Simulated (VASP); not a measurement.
# ZnBrF in VASP: a series of runs

ZnBrF is run at these levels: LDA, PBEsol, PBE; tasks: single point.

All numbers are computed with VASP 6.6.1; they aren't measurements. Logs are shortened: lines on timing, memory, paths and dates and some standing lists are left out, and cuts for length are marked.

### Step 1. The cell of the first run

The cell holds a slab with vacuum, 3 atoms: a = 3.407 Å, b = 3.407 Å, c = 28.594 Å, α = 90.00°, β = 90.00°, γ = 120.00°.

### Step 2. Single point, LDA

File INCAR:

```
SYSTEM = ZnBrF
PREC = Accurate ; ENCUT = 520
EDIFF = 1E-6 ; ISMEAR = -1
SIGMA = 0.02 ; LREAL = .FALSE.
LASPH = .TRUE. ; NELM = 60
ALGO = Normal ; ISIF = 2
LWAVE = .FALSE. ; LCHARG = .TRUE.
LDIPOL = .TRUE. ; IDIPOL = 3
DIPOL = 0.5 0.5 0.315 ; GGA = CA
LELF = .TRUE. ; LVHAR = .TRUE.
LVACPOTAV = .TRUE. ; NBANDS = 20
```

File KPOINTS:

```
Automatic mesh
0
G
  12 12 1
  0 0 0
```

File POSCAR:

```
ZnBrF
1.0
    3.4073787113      0.0000000000      0.0000000000
   -1.7036893557      2.9508765243      0.0000000000
    0.0000000000      0.0000000000     28.5939098752
Zn F Br
1 1 1
Direct
    0.0000000000      0.0000000000      0.3227034558
    0.3333333333      0.6666666667      0.3523503925
    0.6666666667      0.3333333333      0.2692031672
```

Potentials or basis: VASP PAW LDA potentials, release 64 (Zn, F, Br).

Command:

```console
$ cat potpaw_LDA.64/Zn/POTCAR potpaw_LDA.64/F/POTCAR potpaw_LDA.64/Br/POTCAR > POTCAR
$ mpirun -np 1 vasp_std > vasp.out
```

OUTCAR:

```text
SYSTEM = ZnBrF
   PREC = Accurate
   ENCUT = 520
   EDIFF = 1E-6
   ISMEAR = -1
   LREAL = .FALSE.
   LASPH = .TRUE.
   NELM = 60
   ISIF = 2
   GGA = CA

 ion  position               nearest neighbor table
   1  0.000  0.000  0.323-   2 2.14   2 2.14   2 2.14   3 2.49   3 2.49   3 2.49
   2  0.333  0.667  0.352-   1 2.14   1 2.14   1 2.14
   3  0.667  0.333  0.269-   1 2.49   1 2.49   1 2.49

  LATTYP: Found a hexagonal cell.
 ALAT       =     3.4073787113
 C/A-ratio  =     8.3917616144

  Lattice vectors:

 A1 = (   3.4073787113,   0.0000000000,   0.0000000000)
 A2 = (  -1.7036893557,   2.9508765243,   0.0000000000)
 A3 = (   0.0000000000,   0.0000000000,  28.5939098752)

Analysis of symmetry for initial positions (statically):
=====================================================================
 Subroutine PRICEL returns:
 Original cell was already a primitive cell.

 Routine SETGRP: Setting up the symmetry group for a
 hexagonal supercell.

 Subroutine GETGRP returns: Found  6 space group operations
 (whereof  6 operations were pure point group operations)
 out of a pool of 24 trial point group operations.

The static configuration has the point symmetry C_3v.

Analysis of symmetry for dynamics (positions and initial velocities):
=====================================================================
 Subroutine PRICEL returns:
 Original cell was already a primitive cell.

 Routine SETGRP: Setting up the symmetry group for a
 hexagonal supercell.

 Subroutine GETGRP returns: Found  6 space group operations
 (whereof  6 operations were pure point group operations)
 out of a pool of 24 trial point group operations.

The dynamic configuration has the point symmetry C_3v.

 Subroutine INISYM returns: Found  6 space group operations
 (whereof  6 operations are pure point group operations),
 and found     1 'primitive' translations

----------------------------------------------------------------------------------------

                                     Primitive cell

  volume of cell :     287.5047

  direct lattice vectors                    reciprocal lattice vectors
     3.407378711  0.000000000  0.000000000     0.293480732  0.169441180  0.000000000
    -1.703689356  2.950876524  0.000000000     0.000000000  0.338882360  0.000000000
     0.000000000  0.000000000 28.593909875     0.000000000  0.000000000  0.034972482

  length of vectors
     3.407378711  3.407378711 28.593909875     0.338882360  0.338882360  0.034972482

  position of ions in fractional coordinates (direct lattice)
     0.000000000  0.000000000  0.322703456
     0.333333333  0.666666667  0.352350392
     0.666666667  0.333333333  0.269203167

  ion indices of the primitive-cell ions
   primitive index   ion index
                 1           1
                 2           2
                 3           3

----------------------------------------------------------------------------------------

 KPOINTS: Automatic mesh

Automatic generation of k-mesh.
 Grid dimensions read from file:
 generate k-points for:   12   12    1

 Generating k-lattice:

  Cartesian coordinates                     Fractional coordinates (reciprocal lattice)
     0.024456728  0.014120098  0.000000000     0.083333333  0.000000000  0.000000000
     0.000000000  0.028240197  0.000000000     0.000000000  0.083333333  0.000000000
     0.000000000  0.000000000  0.034972482     0.000000000  0.000000000  1.000000000

  Length of vectors
     0.028240197  0.028240197  0.034972482

  Shift w.r.t. Gamma in fractional coordinates (k-lattice)
     0.000000000  0.000000000  0.000000000

 Subroutine IBZKPT returns following result:
 ===========================================

 Found     19 irreducible k-points:

 Following reciprocal coordinates:
            Coordinates               Weight
  0.000000  0.000000  0.000000      1.000000
  0.083333  0.000000  0.000000      6.000000
  0.166667  0.000000  0.000000      6.000000
  0.250000  0.000000  0.000000      6.000000
  0.333333  0.000000  0.000000      6.000000
  0.416667  0.000000  0.000000      6.000000
[... 11 lines left out ...]
  0.333333  0.250000  0.000000     12.000000
  0.333333  0.333333  0.000000      2.000000
   k-points           NKPTS =     19   k-points in BZ     NKDIM =     19   number of bands    NBANDS=     20
   number of dos      NEDOS =    301   number of ions     NIONS =      3
   total plane-waves  NPLWV = 169344
   dimension x,y,z NGX =    28 NGY =   28 NGZ =  216
   dimension x,y,z NGXF=    56 NGYF=   56 NGZF=  432
   ions per type =               1   1   1
   NGX,Y,Z   is equivalent  to a cutoff of  13.66, 13.66, 12.56 a.u.
   NGXF,Y,Z  is equivalent  to a cutoff of  27.32, 27.32, 25.12 a.u.
 SYSTEM =  ZnBrF
   PREC   = accura    normal or accurate (medium, high low for compatibility)
   ISTART =      0    job   : 0-new  1-cont  2-samecut
   ICHARG =      2    charge: 1-file 2-atom 10-const
   ISPIN  =      1    spin polarized calculation?
   LNONCOLLINEAR =      F non collinear calculations
   LSORBIT =      F    spin-orbit coupling
   LASPH  =      T    aspherical Exc in radial PAW
   ENCUT  =  520.0 eV  38.22 Ry    6.18 a.u.   6.34  6.34 53.17*2*pi/ulx,y,z
   NELM   =     60;   NELMIN=  2; NELMDL= -5     # of ELM steps
   EDIFF  = 0.1E-05   stopping-criterion for ELM
   LREAL  =      F    real-space projection
   EDIFFG = 0.1E-04   stopping-criterion for IOM
   NSW    =      0    number of steps for IOM
   IBRION =     -1    ionic relax: 0-MD 1-quasi-New 2-CG
   NFREE  =      0    steps in history (QN), initial steepest desc. (CG)
   ISIF   =      2    stress and relaxation
   ISYM   =      2    0-nonsym 1-usesym 2-fastsym
   POTIM  = 0.5000    time-step for ionic-motion
   TEBEG  =    0.0;   TEEND  =   0.0 temperature during run
   PSTRESS=    0.0 pullay stress
   NELECT =      26.0000    total number of electrons
   NUPDOWN=      -1.0000    fix difference up-down
   EMIN   =  10.00;   EMAX   =-10.00  energy-range for DOS
   EFERMI =   0.00;   METHOD = LEGACY
   ISMEAR =    -1;   SIGMA  =   0.02  broadening in eV -4-tet -1-fermi 0-gaus
   EFERMI_NEDOS =   21; number of points for ismear=-14 and -15
   IALGO  =     38    algorithm
   IMIX   =      4    mixing-type and parameters
     AMIX     =   0.40;   BMIX     =  1.00
     AMIX_MAG =   1.60;   BMIX_MAG =  1.00
  volume/ion in A,a.u.               =      95.83       646.73
  Fermi-wavevector in a.u.,A,eV,Ry     =   0.734826  1.388619  7.346720  0.539969
  Thomas-Fermi vector in A             =   1.827873
   LORBIT       =      0    0 simple, 1 ext, 2 COOP (PROOUT), +10 PAW based schemes
   GGA     = CA    functional components
   LHFCALC =     F    Hartree Fock is set to
   AEXX    =    0.0000 exact exchange contribution
   IVDW    =     0    specifies the selected vdW correction
   LEPSILON=     F    determine dielectric tensor
   LRPA    =     F    only Hartree local field effects (RPA)
 non-spin polarized calculation
  energy-cutoff  :      520.00
  volume of cell :      287.50
 maximum number of plane-waves:      7799
 NGX is ok and might be reduce to    28
   NGX = 13   NGY = 13   NGZ =107

 dipolmoment           0.000000      0.000000     -0.000070 electrons x Angstroem

 number of electron      25.9999997 magnetization

 dipolmoment           0.000000      0.000000      0.003141 electrons x Angstroem

 Free energy of the ion-electron system (eV)
  ---------------------------------------------------
  ext. energy  EPLUGINS =         0.00000000
  ---------------------------------------------------
  free energy    TOTEN  =       -10.38270527 eV

  energy without entropy =      -10.38270527  energy(sigma->0) =      -10.38270527

 E-fermi :  -4.5571     XC(G=0):  -2.1477

 val. band max:       -4.9723786725   @ k =   0.0000   0.0000   0.0000
 cond. band min:      -2.8383616176   @ k =   0.0000   0.0000   0.0000
 fundamental gap:      2.1340170548
 Fermi energy:        -4.5570874130

 k-point     1 :       0.0000    0.0000    0.0000
  band No.  band energies     occupation
      1     -27.5113      2.00000
      2     -20.1024      2.00000
      3     -11.6873      2.00000
      4     -11.6873      2.00000
      5     -11.4883      2.00000
      6     -10.8556      2.00000
[... 12 lines left out ...]
     19       1.8925      0.00000
     20       2.4347      0.00000

 k-point     2 :       0.0833    0.0000    0.0000
  band No.  band energies     occupation
      1     -27.5017      2.00000
      2     -20.0494      2.00000
      3     -11.7060      2.00000
      4     -11.6664      2.00000
      5     -11.4367      2.00000
      6     -10.8682      2.00000
[... 12 lines left out ...]
     19       2.0599      0.00000
     20       2.5318      0.00000

 k-point     3 :       0.1667    0.0000    0.0000
  band No.  band energies     occupation
      1     -27.4759      2.00000
      2     -19.8983      2.00000
      3     -11.7185      2.00000
      4     -11.6098      2.00000
      5     -11.3293      2.00000
      6     -10.9084      2.00000
[... 12 lines left out ...]
     19       2.3805      0.00000
     20       2.8658      0.00000

 k-point     4 :       0.2500    0.0000    0.0000
  band No.  band energies     occupation
      1     -27.4403      2.00000
      2     -19.6749      2.00000
      3     -11.6932      2.00000
      4     -11.5365      2.00000
      5     -11.2286      2.00000
      6     -10.9755      2.00000
[... 314 lines left out ...]
 k-point    18 :       0.3333    0.2500    0.0000
  band No.  band energies     occupation
      1     -27.3571      2.00000
      2     -19.0456      2.00000
      3     -11.5247      2.00000
      4     -11.4084      2.00000
      5     -11.0799      2.00000
      6     -10.9413      2.00000
[... 12 lines left out ...]
     19       5.3632      0.00000
     20       5.7093      0.00000

 k-point    19 :       0.3333    0.3333    0.0000
  band No.  band energies     occupation
      1     -27.3524      2.00000
      2     -19.0053      2.00000
      3     -11.4716      2.00000
      4     -11.3630      2.00000
      5     -10.9958      2.00000
      6     -10.9279      2.00000
[... 12 lines left out ...]
     19       5.8249      0.00000
     20       5.8954      0.00000

------------------------ aborting loop because EDIFF is reached ----------------------------------------

 vacuum level on the upper side and lower side of the slab       (xc-potential included)        -0.088        -0.153

  FORCE on cell =-STRESS in cart. coord.  units (eV):
  Direction    XX          YY          ZZ          XY          YZ          ZX
  --------------------------------------------------------------------------------------
  -------------------------------------------------------------------------------------
  Total        0.1316853      0.1316853      0.0587851     -0.0000000     -0.0000000      0.0000000
  in kB        0.7338426      0.7338426      0.3275918     -0.0000000     -0.0000000      0.0000000
  external PRESSURE =       0.5984256 kB  Pullay stress =       0.0000000 kB

 VOLUME and BASIS-vectors are now :
 -----------------------------------------------------------------------------
  energy-cutoff  :      520.00
  volume of cell :      287.50
      direct lattice vectors                 reciprocal lattice vectors
     3.407378711  0.000000000  0.000000000     0.293480732  0.169441180  0.000000000
    -1.703689356  2.950876524  0.000000000     0.000000000  0.338882360  0.000000000
     0.000000000  0.000000000 28.593909875     0.000000000  0.000000000  0.034972482

 POSITION                                       TOTAL-FORCE (eV/Angst)
 -----------------------------------------------------------------------------------
      0.00000      0.00000      9.22735         0.000000      0.000000      0.000637
     -0.00000      1.96725     10.07508        -0.000000     -0.000000      0.040860
      1.70369      0.98363      7.69757         0.000000      0.000000     -0.041497
 -----------------------------------------------------------------------------------
    total drift:                                0.000001     -0.000001      0.000189

  FREE ENERGIE OF THE ION-ELECTRON SYSTEM (eV)
  ---------------------------------------------------
  free  energy   TOTEN  =       -10.3827052702 eV

  energy  without entropy=      -10.3827052702  energy(sigma->0) =      -10.38270527

 vacuum level on the upper side and lower side of the slab         1.413         1.357
```

Run time: 1.8 min. Hardware: 1 thread of AMD EPYC 9R45 (Zen 5), shared host; peak memory 0.36 GiB.

What came out:

```yaml
Free_energy: -10.3827 eV
Largest_force: 0.041 eV/Å
Band_gap_on_the_k_mesh: 2.13 eV, direct
Ionisation_potential_of_the_upper_face: 6.39 eV
```

Forces in eV/Å, atoms in the order of the input:
```
Zn   0.000  0.000  0.001
F    0.000  0.000  0.041
Br   0.000  0.000 -0.041
```

### Step 3. Single point, PBEsol

This run uses another cell than the first one, of 98.70 Å³/atom, 1.030 times its volume.

File INCAR:

```
SYSTEM = ZnBrF
PREC = Accurate
ENCUT = 520
EDIFF = 1E-6
ISMEAR = -1
SIGMA = 0.02
LREAL = .FALSE.
LASPH = .TRUE.
NELM = 60
ALGO = Normal
ISIF = 2
LWAVE = .FALSE.
LCHARG = .FALSE.
LDIPOL = .TRUE.
IDIPOL = 3
DIPOL = 0.5 0.5 0.315
GGA = PS
NBANDS = 20
```

KPOINTS is that of step 2.

File POSCAR:

```
ZnBrF
1.0
    3.4579448810      0.0000000000      0.0000000000
   -1.7289724405      2.9946681118      0.0000000000
    0.0000000000      0.0000000000     28.5939098752
Zn F Br
1 1 1
Direct
    0.0000000000      0.0000000000      0.3225924457
    0.3333333333      0.6666666667      0.3529078961
    0.6666666667      0.3333333333      0.2687566738
```

Potentials or basis: VASP PAW PBE potentials, release 64 (Zn, F, Br).

Command:

```console
$ cat potpaw_PBE.64/Zn/POTCAR potpaw_PBE.64/F/POTCAR potpaw_PBE.64/Br/POTCAR > POTCAR
$ mpirun -np 1 vasp_std > vasp.out
```

Run time: 1.8 min. Hardware: 1 thread of AMD EPYC 9R45 (Zen 5), shared host; peak memory 0.46 GiB.

The run converged. Its results:

| Item | Value |
| --- | --- |
| Free energy | -9.5196 eV |
| Largest force | 0.031 eV/Å |
| Band gap on the k mesh | 2.34 eV, direct |

Forces in eV/Å, atoms in the order of the input:
```
Zn   0.000  0.000 -0.004
F    0.000  0.000  0.031
Br   0.000  0.000 -0.027
```

Levels at points of the mesh, in eV from the valence-band top:
| k point | band 9 | band 10 | band 11 | band 12 | band 13 | band 14 | band 15 | band 16 | band 17 | band 18 |
| --- | --- | --- | --- | --- | --- | --- | --- | --- | --- | --- |
| (0.00, 0.00, 0.00) | -3.16 | -3.16 | -2.56 | 0.00 | 0.00 | 2.34 | 5.59 | 6.20 | 6.44 | 6.54 |
| (0.50, 0.00, 0.00) | -4.60 | -3.86 | -3.15 | -1.52 | -0.78 | 3.69 | 6.40 | 7.65 | 8.54 | 9.88 |

Caveat: the PAW data sets were made with another functional, which shifts forces and pressure a little.

### Step 4. Single point, PBE

This run uses another cell than the first one, of 99.92 Å³/atom, 1.043 times its volume.

File INCAR:

```
  PREC = Accurate
  ENCUT = 520
  EDIFF = 1E-7
  ISMEAR = -1
  SIGMA = 0.02
  LREAL = False
  LASPH = True
  NELM = 60
  ALGO = Normal
  ISIF = 2
  LWAVE = False
  LCHARG = False
  LDIPOL = True
  IDIPOL = 3
  DIPOL = 0.5 0.5 0.315
  GGA = PE
  NBANDS = 20
```

File KPOINTS:

```
Automatic mesh
0
Gamma
  12 12 1
```

File POSCAR:

```
ZnBrF
1.0
    3.4791894028      0.0000000000      0.0000000000
   -1.7395947014      3.0130664074      0.0000000000
    0.0000000000      0.0000000000     28.5939098752
Zn F Br
1 1 1
Direct
    0.0000000000      0.0000000000      0.3227560386
    0.3333333333      0.6666666667      0.3527449043
    0.6666666667      0.3333333333      0.2687560726
```

Command:

```console
$ cat potpaw_PBE.64/Zn/POTCAR potpaw_PBE.64/F/POTCAR potpaw_PBE.64/Br/POTCAR > POTCAR
$ mpirun -np 1 vasp_std > vasp.out
```

It took 2 min on 1 thread of AMD EPYC 9R45 (Zen 5), shared host; peak memory 0.43 GiB.

The run converged. Its results:

- Free energy: -8.7232 eV
- Largest force: 0.278 eV/Å
- Band gap on the k mesh: 2.37 eV, direct

Forces in eV/Å, atoms in the order of the input:
```
Zn   0.000  0.000  0.018
F    0.000  0.000  0.260
Br   0.000  0.000 -0.278
```

Levels at points of the mesh, in eV from the valence-band top:
| k point | band 11 | band 12 | band 13 | band 14 | band 15 | band 16 |
| --- | --- | --- | --- | --- | --- | --- |
| (0.00, 0.00, 0.00) | -2.49 | 0.00 | 0.00 | 2.37 | 5.58 | 6.21 |
| (0.50, 0.00, 0.00) | -3.06 | -1.47 | -0.75 | 3.75 | 6.53 | 7.66 |

### Step 5. Single point, LDA

This run uses another cell than the first one, of 99.92 Å³/atom, 1.043 times its volume.

File INCAR:

```
SYSTEM = ZnBrF
PREC = Accurate ; ENCUT = 520
EDIFF = 1E-6 ; ISMEAR = 0
SIGMA = 0.01 ; LREAL = .False.
LASPH = .True. ; NELM = 80
ALGO = Normal ; ISIF = 2
LWAVE = .False. ; LCHARG = .True.
LDIPOL = .True. ; IDIPOL = 3
DIPOL = 0.5 0.5 0.315 ; GGA = CA
LELF = .True. ; LVHAR = .True.
LVACPOTAV = .True. ; NBANDS = 20
```

File KPOINTS:

```
regular mesh
0
Gamma
  12 12 1
  0 0 0
```

POSCAR is that of step 4.

Potentials or basis: VASP PAW LDA potentials, release 64 (Zn, F, Br).

Command:

```console
$ cat potpaw_LDA.64/Zn/POTCAR potpaw_LDA.64/F/POTCAR potpaw_LDA.64/Br/POTCAR > POTCAR
$ mpirun -np 1 vasp_std > vasp.out
```

Wall time 1.7 min (1 thread of AMD EPYC 9R45 (Zen 5), shared host); peak memory 0.36 GiB.

It converged, with:

* Free energy: -10.3547 eV
* Largest force: 0.357 eV/Å
* Band gap on the k mesh: 2.19 eV, direct
* Ionisation potential of the upper face: 6.70 eV

Forces on the atoms (eV/Å):
```
Zn   0.000  0.000 -0.108
F    0.000  0.000 -0.249
Br   0.000  0.000  0.357
```

Levels at points of the mesh, in eV from the valence-band top:
| k point | band 11 | band 12 | band 13 | band 14 | band 15 | band 16 |
| --- | --- | --- | --- | --- | --- | --- |
| (0.00, 0.00, 0.00) | -2.53 | 0.00 | 0.00 | 2.19 | 5.54 | 6.41 |
| (0.50, 0.00, 0.00) | -3.10 | -1.49 | -0.76 | 3.54 | 6.33 | 7.49 |

### Step 6. The runs side by side

```tsv
level	potentials or basis	cell	smearing	gap on the mesh (eV)	largest force (eV/Å)
LDA	VASP PAW LDA potentials, release 64 (Zn, F, Br)	a = 3.407, b = 3.407, c = 28.594 Å, angles 90.0, 90.0, 120.0°, 3 atoms	fermi-dirac 0.02 eV	2.13	0.04
PBEsol	VASP PAW PBE potentials, release 64 (Zn, F, Br)	a = 3.458, b = 3.458, c = 28.594 Å, angles 90.0, 90.0, 120.0°, 3 atoms	fermi-dirac 0.02 eV	2.34	0.03
PBE	VASP PAW PBE potentials, release 64 (Zn, F, Br)	a = 3.479, b = 3.479, c = 28.594 Å, angles 90.0, 90.0, 120.0°, 3 atoms	fermi-dirac 0.02 eV	2.37	0.28
LDA	VASP PAW LDA potentials, release 64 (Zn, F, Br)	a = 3.479, b = 3.479, c = 28.594 Å, angles 90.0, 90.0, 120.0°, 3 atoms	gaussian 0.01 eV	2.19	0.36
```

Alike in all rows: task single point; no spin polarisation; k mesh 12 × 12 × 1; cutoff (eV) 520.

Caveats: the PAW data sets were made with another functional, which shifts forces and pressure a little (some runs).

Absolute energies hang on the potentials; compare differences alone.
